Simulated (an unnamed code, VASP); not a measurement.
**NiO: VASP beside the unnamed code**

```
Ni O
1.0
     0.00000    2.08871    2.08871
     2.08871    0.00000    2.08871
     2.08871    2.08871    0.00000
Ni O
1 1
Direct
  0.00000 0.00000 0.00000
  0.50000 0.50000 0.50000
```

Alike in both runs: task single point; functional PBE; dispersion D4; k mesh 10 × 10 × 10; occupations gaussian, width 0.05 eV; collinear spin; Hubbard terms Ni d U = 6.2 eV.

|  | VASP | unnamed code |
| --- | --- | --- |
| version | VASP 6.6.1 | unnamed code |
| potentials or method | VASP PAW PBE potentials, release 64 (Ni, O) | scalar-relativistic, plane waves, PAW |
| plane-wave cutoff (eV) | 600 | 420 |
| valence electrons in the cell | 16 | 24 |

```csv
,VASP,unnamed code,unnamed code less VASP
gap on the k mesh at the Fermi level (eV),2.52,2.23,-0.291
least direct gap on the mesh (eV),3.17,2.89,-0.281
pressure (GPa),-2.0,9.0,+11.00
net moment per atom (μB),1.00,1.00,0.000
size of the moment on the site where the two differ most (μB),1.82,1.72,-0.103
```

Site moments also hang on the region over which each program counts them. The programs project onto different local orbitals, so the same U acts differently, and such runs can settle in different states. VASP's potentials hold 16 valence electrons a cell and the unnamed code's 24, so a difference there can come from the potentials and not from the codes. The unnamed code's warnings: dispersion switch in reach, stability check not made.

Run times:

- unnamed code: 1.6 s of wall time on 4 threads of an Arm Neoverse V1, started by `dft run input.yaml --threads 4 --pin off --max-ram 8192MiB --backend cpu --events-out ev --progress --plain --runs-dir out`.

Each run was timed once on a shared host, so it is rough. A time includes anything else that the run computed. The unnamed code was a development build. These times show the scale of the cost.
